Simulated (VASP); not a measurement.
# Mo (I4/mmm) in VASP: a series of runs

The runs below take Mo through single point, with r2SCAN.

Program: VASP 6.6.1. These are calculated values, not measurements. Logs are shortened: lines on timing, memory, paths and dates and some standing lists are left out, and cuts for length are marked.

### Step 1. The cell of the first run

It takes space group I4/mmm (No. 139, tetragonal). Conventional cell: a = 3.393 Å, b = 3.393 Å, c = 3.016 Å, α = 90.00°, β = 90.00°, γ = 90.00°. Mo (site symmetry 4/mmm) has 14 Mo at 2.83 to 3.39 Å within 3.7 Å.

### Step 2. Single point, r2SCAN (strain +0.080 along x and y, -0.040 along z)

File POSCAR:

```
Mo
1.0
   -1.6966800000      1.6966800000      1.5081600000
    1.6966800000     -1.6966800000      1.5081600000
    1.6966800000      1.6966800000     -1.5081600000
Mo
1
Direct
    0.0000000000      0.0000000000      0.0000000000
```

File INCAR.step1:

```
PREC = Accurate
ENCUT = 520
ISMEAR = 0
SIGMA = 0.15
LREAL = False
LASPH = True
NELM = 60
NBANDS = 13
GGA = PE
ALGO = Normal
EDIFF = 1E-4
LWAVE = True
LCHARG = False
```

File INCAR.step2:

```
PREC = Accurate
ENCUT = 520
EDIFF = 1E-6
ISMEAR = 0
SIGMA = 0.15
LREAL = False
LASPH = True
NELM = 60
ALGO = Normal
ISIF = 2
LWAVE = False
LCHARG = False
METAGGA = R2SCAN
LMIXTAU = True
NBANDS = 13
ISTART = 1
```

File KPOINTS:

```
Automatic mesh
0
Gamma
  22 22 22
```

Potentials or basis: VASP PAW PBE potentials, release 64 (Mo_sv).

On the command line:

```bash
> cat potpaw_PBE.64/Mo_sv/POTCAR > POTCAR
> cp INCAR.step1 INCAR
> mpirun -np 1 vasp_std > vasp.out
> cp INCAR.step2 INCAR
> mpirun -np 1 vasp_std > vasp.out
```

OUTCAR:

```text
PREC = Accurate
   ENCUT = 520
   EDIFF = 1E-6
   ISMEAR = 0
   LREAL = False
   LASPH = True
   NELM = 60
   ISIF = 2
   METAGGA = R2SCAN
   ISTART = 1

 ion  position               nearest neighbor table
   1  0.000  0.000  0.000-

  LATTYP: Found a body centered tetragonal cell.
 ALAT       =     3.3933600000
 C/A-ratio  =     0.8888888889

  Lattice vectors:

 A1 = (  -1.6966800000,   1.6966800000,   1.5081600000)
 A2 = (   1.6966800000,  -1.6966800000,   1.5081600000)
 A3 = (   1.6966800000,   1.6966800000,  -1.5081600000)

Analysis of symmetry for initial positions (statically):
=====================================================================
 Subroutine PRICEL returns:
 Original cell was already a primitive cell.

 Routine SETGRP: Setting up the symmetry group for a
 body centered tetragonal supercell.

 Subroutine GETGRP returns: Found 16 space group operations
 (whereof 16 operations were pure point group operations)
 out of a pool of 16 trial point group operations.

The static configuration has the point symmetry D_4h.

Analysis of symmetry for dynamics (positions and initial velocities):
=====================================================================
 Subroutine PRICEL returns:
 Original cell was already a primitive cell.

 Routine SETGRP: Setting up the symmetry group for a
 body centered tetragonal supercell.

 Subroutine GETGRP returns: Found 16 space group operations
 (whereof 16 operations were pure point group operations)
 out of a pool of 16 trial point group operations.

The dynamic configuration has the point symmetry D_4h.

 Subroutine INISYM returns: Found 16 space group operations
 (whereof 16 operations are pure point group operations),
 and found     1 'primitive' translations

----------------------------------------------------------------------------------------

                                     Primitive cell

  volume of cell :      17.3663

  direct lattice vectors                    reciprocal lattice vectors
    -1.696680000  1.696680000  1.508160000     0.000000000  0.294693165  0.331529811
     1.696680000 -1.696680000  1.508160000     0.294693165  0.000000000  0.331529811
     1.696680000  1.696680000 -1.508160000     0.294693165  0.294693165  0.000000000

  length of vectors
     2.834077033  2.834077033  2.834077033     0.443571953  0.443571953  0.416759071

  position of ions in fractional coordinates (direct lattice)
     0.000000000  0.000000000  0.000000000

  ion indices of the primitive-cell ions
   primitive index   ion index
                 1           1

----------------------------------------------------------------------------------------

 KPOINTS: Automatic mesh

Automatic generation of k-mesh.
 Grid dimensions read from file:
 generate k-points for:   22   22   22

 Generating k-lattice:

  Cartesian coordinates                     Fractional coordinates (reciprocal lattice)
     0.000000000  0.013395144  0.015069537     0.045454545  0.000000000  0.000000000
     0.013395144  0.000000000  0.015069537     0.000000000  0.045454545  0.000000000
     0.013395144  0.013395144  0.000000000     0.000000000  0.000000000  0.045454545

  Length of vectors
     0.020162361  0.020162361  0.018943594

  Shift w.r.t. Gamma in fractional coordinates (k-lattice)
     0.000000000  0.000000000  0.000000000

 Subroutine IBZKPT returns following result:
 ===========================================

 Found    834 irreducible k-points:

 Following reciprocal coordinates:
            Coordinates               Weight
  0.000000  0.000000  0.000000      1.000000
  0.045455  0.000000 -0.000000      8.000000
  0.090909  0.000000 -0.000000      8.000000
  0.136364  0.000000  0.000000      8.000000
  0.181818  0.000000  0.000000      8.000000
  0.227273  0.000000 -0.000000      8.000000
[... 16 lines left out ...]
  0.500000  0.045455 -0.000000     16.000000
 -0.454545  0.045455  0.000000     16.000000
 [... further k-points ...]
   k-points           NKPTS =    834   k-points in BZ     NKDIM =    834   number of bands    NBANDS=     13
   number of dos      NEDOS =    301   number of ions     NIONS =      1
   total plane-waves  NPLWV =  13824
   dimension x,y,z NGX =    24 NGY =   24 NGZ =   24
   dimension x,y,z NGXF=    48 NGYF=   48 NGZF=   48
   ions per type =               1
   NGX,Y,Z   is equivalent  to a cutoff of  14.08, 14.08, 14.08 a.u.
   NGXF,Y,Z  is equivalent  to a cutoff of  28.16, 28.16, 28.16 a.u.
 SYSTEM =  unknown system
   PREC   = accura    normal or accurate (medium, high low for compatibility)
   ISTART =      1    job   : 0-new  1-cont  2-samecut
   ICHARG =      0    charge: 1-file 2-atom 10-const
   ISPIN  =      1    spin polarized calculation?
   LNONCOLLINEAR =      F non collinear calculations
   LSORBIT =      F    spin-orbit coupling
   LASPH  =      T    aspherical Exc in radial PAW
   ENCUT  =  520.0 eV  38.22 Ry    6.18 a.u.   5.27  5.27  5.27*2*pi/ulx,y,z
   NELM   =     60;   NELMIN=  2; NELMDL=  0     # of ELM steps
   EDIFF  = 0.1E-05   stopping-criterion for ELM
   LREAL  =      F    real-space projection
[... 7 lines left out ...]
   TEBEG  =    0.0;   TEEND  =   0.0 temperature during run
   PSTRESS=    0.0 pullay stress
   NELECT =      14.0000    total number of electrons
   NUPDOWN=      -1.0000    fix difference up-down
   EMIN   =  10.00;   EMAX   =-10.00  energy-range for DOS
   EFERMI =   0.00;   METHOD = LEGACY
   ISMEAR =     0;   SIGMA  =   0.15  broadening in eV -4-tet -1-fermi 0-gaus
   EFERMI_NEDOS =   21; number of points for ismear=-14 and -15
   IALGO  =     38    algorithm
   IMIX   =      4    mixing-type and parameters
     AMIX     =   0.40;   BMIX     =  1.00
     AMIX_MAG =   1.60;   BMIX_MAG =  1.00
  volume/ion in A,a.u.               =      17.37       117.19
  Fermi-wavevector in a.u.,A,eV,Ry     =   1.523638  2.879258 31.585547  2.321472
  Thomas-Fermi vector in A             =   2.632054
   LORBIT       =      0    0 simple, 1 ext, 2 COOP (PROOUT), +10 PAW based schemes
   METAGGA = R2SCAN    functional components
   LHFCALC =     F    Hartree Fock is set to
   AEXX    =    0.0000 exact exchange contribution
   IVDW    =     0    specifies the selected vdW correction
   LEPSILON=     F    determine dielectric tensor
   LRPA    =     F    only Hartree local field effects (RPA)
 non-spin polarized calculation
 Gauss-broadening in eV      SIGMA  =   0.15
  energy-cutoff  :      520.00
  volume of cell :       17.37
 maximum number of plane-waves:       485
 NGX is ok and might be reduce to    24

 number of electron      14.0000000 magnetization

 Free energy of the ion-electron system (eV)
  ---------------------------------------------------
  ext. energy  EPLUGINS =         0.00000000
  ---------------------------------------------------
  free energy    TOTEN  =       -25.82846931 eV

  energy without entropy =      -25.81952481  energy(sigma->0) =      -25.82399706

 E-fermi :  10.8938     XC(G=0): -13.9727

 val. band max:       10.8918114640   @ k =  -0.4545   0.0909   0.0000
 cond. band min:      10.8943954531   @ k =   0.4091   0.1364   0.0455
 fundamental gap:      0.0025839890
 Fermi energy:        10.8937641013

 k-point     1 :       0.0000    0.0000    0.0000
  band No.  band energies     occupation
      1     -52.2933      2.00000
      2     -25.0082      2.00000
      3     -25.0082      2.00000
      4     -24.9347      2.00000
      5       3.6358      2.00000
      6       8.8904      2.00000
      7      10.2726      2.00000
      8      10.2726      2.00000
      9      11.6651      0.00000
     10      13.3481      0.00000
     11      25.5964      0.00000
     12      25.5964      0.00000
     13      28.0378      0.00000

 k-point     2 :       0.0455    0.0000   -0.0000
  band No.  band energies     occupation
      1     -52.2892      2.00000
      2     -25.0202      2.00000
      3     -25.0157      2.00000
      4     -24.9476      2.00000
      5       3.7266      2.00000
      6       8.9152      2.00000
      7      10.2481      2.00000
      8      10.2678      2.00000
      9      11.6768      0.00000
     10      13.2867      0.00000
     11      25.7384      0.00000
     12      25.7549      0.00000
     13      28.0447      0.00000

 k-point     3 :       0.0909    0.0000   -0.0000
  band No.  band energies     occupation
      1     -52.2774      2.00000
      2     -25.0711      2.00000
      3     -25.0376      2.00000
      4     -24.9692      2.00000
      5       3.9921      2.00000
      6       8.9518      2.00000
      7      10.1618      2.00000
      8      10.2985      2.00000
      9      11.7269      0.00000
     10      13.1309      0.00000
     11      26.1209      0.00000
     12      26.2192      0.00000
     13      28.0178      0.00000
[... 305 lines left out ...]
 k-point    23 :       0.5000    0.0455   -0.0000
  band No.  band energies     occupation
      1     -52.0897      2.00000
      2     -26.0437      2.00000
      3     -25.3721      2.00000
      4     -25.0570      2.00000
      5       6.0043      2.00000
      6       7.4710      2.00000
      7      12.1085      0.00000
      8      12.5960      0.00000
      9      14.0410      0.00000
     10      15.2191      0.00000
     11      22.0554      0.00000
     12      23.2339      0.00000
     13      26.8541      0.00000

 k-point    24 :      -0.4545    0.0455    0.0000
  band No.  band energies     occupation
      1     -52.0986      2.00000
      2     -26.0005      2.00000
      3     -25.3583      2.00000
      4     -25.0521      2.00000
      5       6.0638      2.00000
      6       7.5458      2.00000
      7      11.7014      0.00000
      8      12.5659      0.00000
      9      13.7981      0.00000
     10      14.8712      0.00000
     11      22.5271      0.00000
     12      23.7217      0.00000
     13      27.3719      0.00000

 [... further k-points ...]
[... 5 lines left out ...]
  --------------------------------------------------------------------------------------
  -------------------------------------------------------------------------------------
  Total       -3.2377730     -3.2377730     -0.2038646      0.0000000      0.0000000      0.0000000
  in kB     -298.7099520   -298.7099520    -18.8081100      0.0000000      0.0000000      0.0000000
  external PRESSURE =    -205.4093380 kB  Pullay stress =       0.0000000 kB

 VOLUME and BASIS-vectors are now :
 -----------------------------------------------------------------------------
  energy-cutoff  :      520.00
  volume of cell :       17.37
      direct lattice vectors                 reciprocal lattice vectors
    -1.696680000  1.696680000  1.508160000     0.000000000  0.294693165  0.331529811
     1.696680000 -1.696680000  1.508160000     0.294693165  0.000000000  0.331529811
     1.696680000  1.696680000 -1.508160000     0.294693165  0.294693165  0.000000000

 POSITION                                       TOTAL-FORCE (eV/Angst)
 -----------------------------------------------------------------------------------
      0.00000      0.00000      0.00000         0.000000      0.000000      0.000000
 -----------------------------------------------------------------------------------
    total drift:                                0.000000      0.000000     -0.000000

  FREE ENERGIE OF THE ION-ELECTRON SYSTEM (eV)
  ---------------------------------------------------
  free  energy   TOTEN  =       -25.8284693124 eV

  energy  without entropy=      -25.8195248103  energy(sigma->0) =      -25.82399706
```

Wall time 6.5 min (1 thread of Intel Xeon 6975P-C (Granite Rapids), shared host); peak memory 0.29 GiB.

Results:

| Item | Value |
| --- | --- |
| Free energy | -25.8285 eV |
| Pressure | -20.5 GPa |
| Band gap on the k mesh | zero (bands 7 and 8 overlap by 4.73 eV) |

Caveat: the cell differs from its parent crystal (strain +0.080 along x and y, -0.040 along z); the stress differs along the axes, from -30 to -2 GPa; the PAW data sets were made with another functional, which shifts forces and pressure a little.

### Step 3. Single point, r2SCAN (strain +0.080 along x and y, +0.000 along z)

File POSCAR:

```
Mo
1.0
   -1.6966800000      1.6966800000      1.5710000000
    1.6966800000     -1.6966800000      1.5710000000
    1.6966800000      1.6966800000     -1.5710000000
Mo
1
Direct
    0.0000000000      0.0000000000      0.0000000000
```

File INCAR.step1:

```
SYSTEM = Mo
ALGO = Normal
EDIFF = 1E-4
ENCUT = 520
GGA = PE
ISMEAR = 0
LASPH = .TRUE.
LCHARG = .FALSE.
LREAL = .FALSE.
LWAVE = .TRUE.
NBANDS = 13
NELM = 60
PREC = Accurate
SIGMA = 0.15
```

File INCAR.step2:

```
SYSTEM = Mo
ALGO = Normal
EDIFF = 1E-6
ENCUT = 520
ISIF = 2
ISMEAR = 0
ISTART = 1
LASPH = .TRUE.
LCHARG = .FALSE.
LMIXTAU = .TRUE.
LREAL = .FALSE.
LWAVE = .FALSE.
METAGGA = R2SCAN
NBANDS = 13
NELM = 60
PREC = Accurate
SIGMA = 0.15
```

File KPOINTS:

```
k-points
0
G
  22 22 22
  0 0 0
```

Potentials or basis: VASP PAW PBE potentials, release 64 (Mo_sv).

On the command line:

```bash
> cat potpaw_PBE.64/Mo_sv/POTCAR > POTCAR
> cp INCAR.step1 INCAR
> mpirun -np 1 vasp_std > vasp.out
> cp INCAR.step2 INCAR
> mpirun -np 1 vasp_std > vasp.out
```

Run time: 6.2 min. Hardware: 1 thread of Intel Xeon 6975P-C (Granite Rapids), shared host; peak memory 0.3 GiB.

Results (log left out):

```yaml
Free_energy: -25.7883 eV
Pressure: -27.8 GPa
Band_gap_on_the_k_mesh: zero (bands 7 and 8 overlap by 4.33 eV)
```

Stress tensor (GPa, compression positive):
```
-33.83   0.00   0.00
  0.00 -33.83   0.00
  0.00   0.00 -15.84
```

Levels at points of the mesh, in eV from the Fermi level:
```csv
k point,band 3,band 4,band 5,band 6,band 7,band 8,band 9,band 10,band 11,band 12
"(0.00, 0.00, 0.00)",-36.00,-35.96,-7.12,-1.66,-0.83,-0.83,1.11,2.12,14.82,14.82
"(0.50, 0.00, 0.00)",-36.32,-36.02,-4.73,-3.17,1.35,1.61,2.62,3.96,10.38,12.08
"(0.50, 0.50, 0.00)",-36.23,-35.97,-4.70,-2.30,0.76,0.90,1.89,3.88,9.67,12.56
"(0.50, 0.50, 0.50)",-36.70,-36.52,-4.60,-4.47,3.31,3.31,3.50,7.71,7.71,9.84
```

Caveat: the cell differs from its parent crystal (strain +0.080 along x and y, +0.000 along z); the stress differs along the axes, from -34 to -16 GPa; the PAW data sets were made with another functional, which shifts forces and pressure a little.
